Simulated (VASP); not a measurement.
# InAs (R3m) in VASP: single point with r2SCAN

Aim: the single point of InAs with r2SCAN.

Program: VASP 6.6.1. These are calculated values, not measurements. Logs are shortened: lines on timing, memory, paths and dates and some standing lists are left out, and cuts for length are marked.

## Step 1: The cell of the first run

Symmetry: R3m, No. 160, trigonal system. The conventional cell has a = 4.363 Å, b = 4.363 Å, c = 10.517 Å, α = 90.00°, β = 90.00°, γ = 120.00°. Within 3.5 Å of In (site symmetry 3m) lie 4 As at 2.65 to 2.66 Å. As (site symmetry 3m) has 4 In at 2.65 to 2.66 Å within 3.5 Å.

## Step 2: Single point, r2SCAN, non-collinear spin, zero start, spin-orbit coupling (epitaxial 111 strain +1.0%)

Contents of POSCAR:

```
InAs
1.0
   -0.0328476838      3.0522886940      3.0522886940
    3.0522886940     -0.0328476838      3.0522886940
    3.0522886940      3.0522886940     -0.0328476838
In As
1 1
Direct
   -0.0009266744     -0.0009266744     -0.0009266744
    0.2509266744      0.2509266744      0.2509266744
```

Contents of INCAR.step1:

```
PREC = Accurate
ENCUT = 520
ISMEAR = -1
SIGMA = 0.02
LREAL = False
LASPH = True
NELM = 150
MAGMOM = 0 0 0 0 0 0
LSORBIT = True
GGA_COMPAT = False
NBANDS = 30
GGA = PE
ALGO = Normal
EDIFF = 1E-4
LWAVE = True
LCHARG = False
```

Contents of INCAR.step2:

```
PREC = Accurate
ENCUT = 520
EDIFF = 1E-6
ISMEAR = -1
SIGMA = 0.02
LREAL = False
LASPH = True
NELM = 150
ALGO = Normal
ISIF = 2
LWAVE = False
LCHARG = False
MAGMOM = 0 0 0 0 0 0
LORBIT = 11
LSORBIT = True
GGA_COMPAT = False
LORBMOM = True
METAGGA = R2SCAN
LMIXTAU = True
NBANDS = 30
ISTART = 1
```

Contents of KPOINTS:

```
Automatic mesh
0
Gamma
  8 8 8
```

Potentials or basis: VASP PAW PBE potentials, release 64 (In_d, As).

Run with:

```console
> cat potpaw_PBE.64/In_d/POTCAR potpaw_PBE.64/As/POTCAR > POTCAR
> cp INCAR.step1 INCAR
> mpirun -np 1 vasp_ncl > vasp.out
> cp INCAR.step2 INCAR
> mpirun -np 1 vasp_ncl > vasp.out
```

OUTCAR:

```text
PREC = Accurate
   ENCUT = 520
   EDIFF = 1E-6
   ISMEAR = -1
   LREAL = False
   LASPH = True
   NELM = 150
   ISIF = 2
   LORBIT = 11
   LSORBIT = True
   METAGGA = R2SCAN
   ISTART = 1

 ion  position               nearest neighbor table
   1  0.999  0.999  0.999-   2 2.65   2 2.66   2 2.66   2 2.66
   2  0.251  0.251  0.251-   1 2.65   1 2.66   1 2.66   1 2.66

  LATTYP: Found a trigonal (rhomboedric) cell.
 ALAT       =     4.3167130451
 COS(alpha) =     0.4892100146

  Lattice vectors:

 A1 = (  -0.0328476838,   3.0522886940,   3.0522886940)
 A2 = (   3.0522886940,  -0.0328476838,   3.0522886940)
 A3 = (   3.0522886940,   3.0522886940,  -0.0328476838)

Analysis of symmetry for initial positions (statically):
=====================================================================
 Subroutine PRICEL returns:
 Original cell was already a primitive cell.

 Routine SETGRP: Setting up the symmetry group for a
 trigonal (rhombohedral) supercell.

 Subroutine GETGRP returns: Found  6 space group operations
 (whereof  6 operations were pure point group operations)
 out of a pool of 12 trial point group operations.

The static configuration has the point symmetry C_3v.

Analysis of symmetry for dynamics (positions and initial velocities):
=====================================================================
 Subroutine PRICEL returns:
 Original cell was already a primitive cell.

 Routine SETGRP: Setting up the symmetry group for a
 trigonal (rhombohedral) supercell.

 Subroutine GETGRP returns: Found  6 space group operations
 (whereof  6 operations were pure point group operations)
 out of a pool of 12 trial point group operations.

The dynamic configuration has the point symmetry C_3v.

Analysis of structural, dynamic, and magnetic symmetry:
=====================================================================
 Subroutine PRICEL returns:
 Original cell was already a primitive cell.

 Routine SETGRP: Setting up the symmetry group for a
 trigonal (rhombohedral) supercell.

 Subroutine GETGRP returns: Found  6 space group operations
 (whereof  6 operations were pure point group operations)
 out of a pool of 12 trial point group operations.

The overall configuration has the point symmetry C_3v.

 Subroutine INISYM returns: Found  6 space group operations
 (whereof  6 operations are pure point group operations),
 and found     1 'primitive' translations

----------------------------------------------------------------------------------------

                                     Primitive cell

  volume of cell :      57.7911

  direct lattice vectors                    reciprocal lattice vectors
    -0.032847684  3.052288694  3.052288694    -0.161190615  0.162944164  0.162944164
     3.052288694 -0.032847684  3.052288694     0.162944164 -0.161190615  0.162944164
     3.052288694  3.052288694 -0.032847684     0.162944164  0.162944164 -0.161190615

  length of vectors
     4.316713045  4.316713045  4.316713045     0.281218804  0.281218804  0.281218804

  position of ions in fractional coordinates (direct lattice)
     0.999073326  0.999073326  0.999073326
     0.250926674  0.250926674  0.250926674

  ion indices of the primitive-cell ions
   primitive index   ion index
                 1           1
                 2           2

----------------------------------------------------------------------------------------

 KPOINTS: Automatic mesh

Automatic generation of k-mesh.
 Grid dimensions read from file:
 generate k-points for:    8    8    8

 Generating k-lattice:

  Cartesian coordinates                     Fractional coordinates (reciprocal lattice)
    -0.020148827  0.020368021  0.020368021     0.125000000 -0.000000000 -0.000000000
     0.020368021 -0.020148827  0.020368021    -0.000000000  0.125000000 -0.000000000
     0.020368021  0.020368021 -0.020148827    -0.000000000 -0.000000000  0.125000000

  Length of vectors
     0.035152351  0.035152351  0.035152351

  Shift w.r.t. Gamma in fractional coordinates (k-lattice)
     0.000000000  0.000000000  0.000000000

 Subroutine IBZKPT returns following result:
 ===========================================

 Found    120 irreducible k-points:

 Following reciprocal coordinates:
            Coordinates               Weight
  0.000000  0.000000  0.000000      1.000000
  0.125000  0.000000 -0.000000      3.000000
 -0.125000  0.000000  0.000000      3.000000
  0.250000  0.000000 -0.000000      3.000000
 -0.250000  0.000000  0.000000      3.000000
  0.375000  0.000000 -0.000000      3.000000
[... 39 lines left out ...]
   EDIFFG = 0.1E-04   stopping-criterion for IOM
   NSW    =      0    number of steps for IOM
   IBRION =     -1    ionic relax: 0-MD 1-quasi-New 2-CG
   NFREE  =      0    steps in history (QN), initial steepest desc. (CG)
   ISIF   =      2    stress and relaxation
   ISYM   =      2    0-nonsym 1-usesym 2-fastsym
   POTIM  = 0.5000    time-step for ionic-motion
   TEBEG  =    0.0;   TEEND  =   0.0 temperature during run
   PSTRESS=    0.0 pullay stress
   NELECT =      18.0000    total number of electrons
   NUPDOWN=      -1.0000    fix difference up-down
   EMIN   =  10.00;   EMAX   =-10.00  energy-range for DOS
   EFERMI =   0.00;   METHOD = LEGACY
   ISMEAR =    -1;   SIGMA  =   0.02  broadening in eV -4-tet -1-fermi 0-gaus
   EFERMI_NEDOS =   21; number of points for ismear=-14 and -15
   IALGO  =     38    algorithm
   IMIX   =      4    mixing-type and parameters
     AMIX     =   0.40;   BMIX     =  1.00
     AMIX_MAG =   1.60;   BMIX_MAG =  1.00
  volume/ion in A,a.u.               =      28.90       195.00
  Fermi-wavevector in a.u.,A,eV,Ry     =   1.109716  2.097060 16.755169  1.231470
  Thomas-Fermi vector in A             =   2.246259
   LORBIT       =     11    0 simple, 1 ext, 2 COOP (PROOUT), +10 PAW based schemes
   METAGGA = R2SCAN    functional components
   LHFCALC =     F    Hartree Fock is set to
   AEXX    =    0.0000 exact exchange contribution
   IVDW    =     0    specifies the selected vdW correction
   LEPSILON=     F    determine dielectric tensor
   LRPA    =     F    only Hartree local field effects (RPA)
  energy-cutoff  :      520.00
  volume of cell :       57.79
 maximum number of plane-waves:      3140
   NGX = 17   NGY = 17   NGZ = 17

 number of electron      18.0000002 magnetization      -0.0000000      0.0000000      0.0000000

 number of electron      18.0000002 magnetization      -0.0000000      0.0000000     -0.0000000

 number of electron      18.0000002 magnetization      -0.0000000     -0.0000000     -0.0000000

 Free energy of the ion-electron system (eV)
  ---------------------------------------------------
  ext. energy  EPLUGINS =         0.00000000
  ---------------------------------------------------
  free energy    TOTEN  =       -38.10108043 eV

  energy without entropy =      -38.10102341  energy(sigma->0) =      -38.10105192

 E-fermi :   3.9471     XC(G=0):  -9.4535

 val. band max:        3.9051471900   @ k =   0.0000   0.0000   0.0000
 cond. band min:       3.9882481287   @ k =   0.0000   0.0000   0.0000
 fundamental gap:      0.0831009387
 Fermi energy:         3.9470929393

 k-point     1 :       0.0000    0.0000    0.0000
  band No.  band energies     occupation
      1     -11.3986      1.00000
      2     -11.3986      1.00000
      3     -11.3980      1.00000
      4     -11.3980      1.00000
      5     -10.5999      1.00000
      6     -10.5999      1.00000
[... 781 lines left out ...]
     29      15.0865      0.00000
     30      15.0978      0.00000

 [... further k-points ...]
[... 5 lines left out ...]
  --------------------------------------------------------------------------------------
  -------------------------------------------------------------------------------------
  Total       -0.2801105     -0.2801105     -0.2801105      0.1361491      0.1361491      0.1361491
  in kB       -7.7656666     -7.7656666     -7.7656666      3.7745404      3.7745404      3.7745404
  external PRESSURE =      -7.7656666 kB  Pullay stress =       0.0000000 kB

 VOLUME and BASIS-vectors are now :
 -----------------------------------------------------------------------------
  energy-cutoff  :      520.00
  volume of cell :       57.79
      direct lattice vectors                 reciprocal lattice vectors
    -0.032847684  3.052288694  3.052288694    -0.161190615  0.162944164  0.162944164
     3.052288694 -0.032847684  3.052288694     0.162944164 -0.161190615  0.162944164
     3.052288694  3.052288694 -0.032847684     0.162944164  0.162944164 -0.161190615

 POSITION                                       TOTAL-FORCE (eV/Angst)
 -----------------------------------------------------------------------------------
      6.06610      6.06610      6.06610         0.004244      0.004244      0.004244
      1.52356      1.52356      1.52356        -0.004244     -0.004244     -0.004244
 -----------------------------------------------------------------------------------
    total drift:                               -0.000225     -0.000225     -0.000225

  FREE ENERGIE OF THE ION-ELECTRON SYSTEM (eV)
  ---------------------------------------------------
  free  energy   TOTEN  =       -38.1010804261 eV

  energy  without entropy=      -38.1010234101  energy(sigma->0) =      -38.10105192

 orbital moment (x)

 # of ion     p       d       tot
 ----------------------------------------
  1         0.000  -0.000   0.000
  2        -0.000   0.000  -0.000
 ----------------------------------------
            0.000  -0.000   0.000

 orbital moment (y)

 # of ion     p       d       tot
 ----------------------------------------
  1         0.000   0.000   0.000
  2         0.000  -0.000  -0.000
 ----------------------------------------
            0.000  -0.000   0.000

 orbital moment (z)

 # of ion     p       d       tot
 ----------------------------------------
  1         0.000  -0.000  -0.000
  2         0.000  -0.000   0.000
 ----------------------------------------
            0.000  -0.000   0.000

 Spin-Orbit-Coupling matrix elements

 Ion:    1  E_soc:     -0.0676876
 l=   1
     0.0000000    -0.0050657    -0.0050657
    -0.0050657     0.0000000    -0.0050657
    -0.0050657    -0.0050657     0.0000000
 l=   2
     0.0000000    -0.0012552     0.0000000    -0.0012552    -0.0049604
    -0.0012552     0.0000000    -0.0037203    -0.0012552    -0.0012401
     0.0000000    -0.0037203     0.0000000    -0.0037203     0.0000000
    -0.0012552    -0.0012552    -0.0037203     0.0000000    -0.0012401
    -0.0049604    -0.0012401     0.0000000    -0.0012401     0.0000000
 l=   3
     0.0000000     0.0000000     0.0000000     0.0000000     0.0000000     0.0000000     0.0000000
     0.0000000     0.0000000     0.0000000     0.0000000     0.0000000     0.0000000     0.0000000
     0.0000000     0.0000000     0.0000000     0.0000000     0.0000000     0.0000000     0.0000000
     0.0000000     0.0000000     0.0000000     0.0000000     0.0000000     0.0000000     0.0000000
     0.0000000     0.0000000     0.0000000     0.0000000     0.0000000     0.0000000     0.0000000
     0.0000000     0.0000000     0.0000000     0.0000000     0.0000000     0.0000000     0.0000000
     0.0000000     0.0000000     0.0000000     0.0000000     0.0000000     0.0000000     0.0000000

 Ion:    2  E_soc:     -0.0251377
 l=   1
     0.0000000    -0.0041874    -0.0041874
    -0.0041874     0.0000000    -0.0041874
    -0.0041874    -0.0041874     0.0000000
 l=   2
     0.0000000    -0.0000012     0.0000000    -0.0000012    -0.0000010
    -0.0000012     0.0000000    -0.0000008    -0.0000012    -0.0000003
     0.0000000    -0.0000008     0.0000000    -0.0000008     0.0000000
    -0.0000012    -0.0000012    -0.0000008     0.0000000    -0.0000003
    -0.0000010    -0.0000003     0.0000000    -0.0000003     0.0000000
 l=   3
     0.0000000     0.0000000     0.0000000     0.0000000     0.0000000     0.0000000     0.0000000
     0.0000000     0.0000000     0.0000000     0.0000000     0.0000000     0.0000000     0.0000000
     0.0000000     0.0000000     0.0000000     0.0000000     0.0000000     0.0000000     0.0000000
     0.0000000     0.0000000     0.0000000     0.0000000     0.0000000     0.0000000     0.0000000
     0.0000000     0.0000000     0.0000000     0.0000000     0.0000000     0.0000000     0.0000000
     0.0000000     0.0000000     0.0000000     0.0000000     0.0000000     0.0000000     0.0000000
     0.0000000     0.0000000     0.0000000     0.0000000     0.0000000     0.0000000     0.0000000

 total charge

# of ion       s       p       d       tot
------------------------------------------
    1        0.834   0.721   9.886  11.441
    2        1.216   1.587   0.020   2.823
--------------------------------------------------
tot          2.051   2.308   9.906  14.264

 magnetization (x)

# of ion       s       p       d       tot
------------------------------------------
    1        0.000   0.000  -0.000   0.000
    2        0.000   0.000   0.000   0.000
--------------------------------------------------
tot          0.000   0.000  -0.000   0.000

 magnetization (y)

# of ion       s       p       d       tot
------------------------------------------
    1        0.000   0.000   0.000   0.000
    2        0.000  -0.000  -0.000  -0.000
--------------------------------------------------
tot          0.000  -0.000   0.000  -0.000

 magnetization (z)

# of ion       s       p       d       tot
------------------------------------------
    1        0.000   0.000   0.000   0.000
    2        0.000   0.000   0.000   0.000
--------------------------------------------------
tot          0.000   0.000   0.000   0.000
```

Run time: 12 min. Hardware: 1 thread of Intel Xeon 6975P-C (Granite Rapids), shared host; peak memory 0.57 GiB.

Results:

```
Free energy                                           : -38.1011 eV
Pressure                                              : -0.8 GPa
Largest force                                         : 0.007 eV/Å
Net moment                                            : 0.00 μB per cell
Valence electrons inside the program's atomic spheres : In 11.44; As 2.82
```

Forces on the atoms (eV/Å):
```
In   0.004  0.004  0.004
As  -0.004 -0.004 -0.004
```

Moments on the atoms (μB; x, y, z):
```
In  0.00 0.00 0.00
As  0.00 0.00 0.00
```

Caveat: the cell differs from its parent crystal (epitaxial 111 strain +1.0%); the PAW data sets were made with another functional, which shifts forces and pressure a little.
